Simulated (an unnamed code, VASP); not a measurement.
## Two plane-wave programs on Al3GaN4

```xyz
8
Lattice="3.2034 0.0000 0.0000 0.0000 3.2034 0.0000 0.0000 0.0000 9.0345" Properties=species:S:1:pos:R:3 pbc="T T T"
Al    0.0000    0.0000    6.8136
Al    1.6017    1.6017    0.0000
Al    0.0000    0.0000    2.2209
N     0.0000    1.6017    7.9230
N     1.6017    0.0000    1.1115
N     0.0000    1.6017    3.3175
N     1.6017    0.0000    5.7171
Ga    1.6017    1.6017    4.5173
```

Alike in both runs: task single point; functional PBE; k mesh 6 × 6 × 2; no spin polarisation.

|  | VASP | unnamed code |
| --- | --- | --- |
| version | VASP 6.6.1 | unnamed code |
| potentials or method | VASP PAW PBE potentials, release 64 (Al, N, Ga_d) | plane waves, PAW |
| plane-wave cutoff (eV) | 520 | 420 |
| occupations | gaussian, width 0.01 eV | fixed |
| valence electrons in the cell | 42 | 42 |

|  | VASP | unnamed code | unnamed code less VASP |
| --- | --- | --- | --- |
| gap on the k mesh at the Fermi level (eV) | 2.77 | 2.76 | -0.004 |
| pressure (GPa) | -9.9 | -9.7 | +0.16 |
| rms of the force components (eV/Å) | 0.013 | 0.007 | -0.0065 |

Time and hardware:

|  | VASP | unnamed code |
| --- | --- | --- |
| wall time | not given | 1.8 s |
| run on | 1 core | 2 threads |
| processor | Intel Xeon 6975P-C (Granite Rapids) | Arm Neoverse V2 |
| launch command | `mpirun -np 1 vasp_std > vasp.out` | `dft run input.yaml --threads 2 --pin off --max-ram 3686MiB --backend cpu --events-out ev --progress --plain --runs-dir out` |

Each run was timed once on a host shared with other jobs, which can slow it. A time includes anything else that the run computed. The unnamed code was a development build. These times show the scale of the cost.
